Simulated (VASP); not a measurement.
**CO2: single point with PBE+D3(BJ)**

Crystal: CO2.

```
CELL_PARAMETERS angstrom
4.39175 0.00000 0.00000
0.00000 4.39175 0.00000
0.00000 0.00000 4.73923
ATOMIC_POSITIONS crystal
C 0.50000 0.50000 0.50000
C 0.00000 0.00000 0.00000
O 0.31181 0.68819 0.50000
O 0.68819 0.31181 0.50000
O 0.18819 0.18819 0.00000
O 0.81181 0.81181 0.00000
```

```
Program                : VASP 6.6.1
Task                   : single point
Functional             : PBE
Dispersion             : D3(BJ)
Potentials or basis    : VASP PAW PBE potentials, release 64 (C, O)
Cutoff                 : 520 eV
k mesh                 : 6 × 6 × 6
Occupations            : gaussian, width 0.02 eV
Spin                   : no spin polarisation
Dipole correction      : no
Further INCAR settings : ALGO = Normal; EDIFF = 1e-06; NBANDS = 25
```

| Quantity | Value |
| --- | --- |
| Pressure | 1.7 GPa |
| Largest force | 0.635 eV/Å |
| Band gap on the k mesh | 6.55 eV (least direct gap 6.91 eV) |
| Dispersion energy per atom | -0.067 eV |

Forces on the atoms (eV/Å):
```
C    0.000  0.000  0.000
C    0.000  0.000  0.000
O   -0.449  0.449  0.000
O    0.449 -0.449  0.000
O    0.449  0.449  0.000
O   -0.449 -0.449  0.000
```

Stress tensor (GPa, compression positive):
```
 2.54  0.00  0.00
 0.00  2.54  0.00
 0.00  0.00 -0.04
```

Levels at points of the mesh, in eV from the valence-band top:
| k point | band 14 | band 15 | band 16 | band 17 | band 18 | band 19 |
| --- | --- | --- | --- | --- | --- | --- |
| (0.00, 0.00, 0.00) | -0.38 | -0.36 | -0.36 | 6.55 | 7.66 | 8.07 |
| (0.50, 0.00, 0.00) | -0.40 | -0.37 | -0.37 | 8.17 | 8.17 | 8.26 |
| (0.50, 0.50, 0.00) | -0.51 | 0.00 | 0.00 | 8.30 | 8.30 | 8.35 |
| (0.00, 0.00, 0.50) | -0.76 | -0.37 | -0.37 | 7.94 | 7.94 | 8.17 |
| (0.50, 0.00, 0.50) | -0.70 | -0.19 | -0.19 | 8.03 | 8.03 | 8.50 |
| (0.50, 0.50, 0.50) | -0.40 | 0.00 | 0.00 | 7.82 | 7.82 | 8.36 |

Wall time 2 min on 1 thread of Intel Xeon 8259CL, with other jobs on the host, peak memory 0.25 GiB.

A k mesh can miss the band edges.
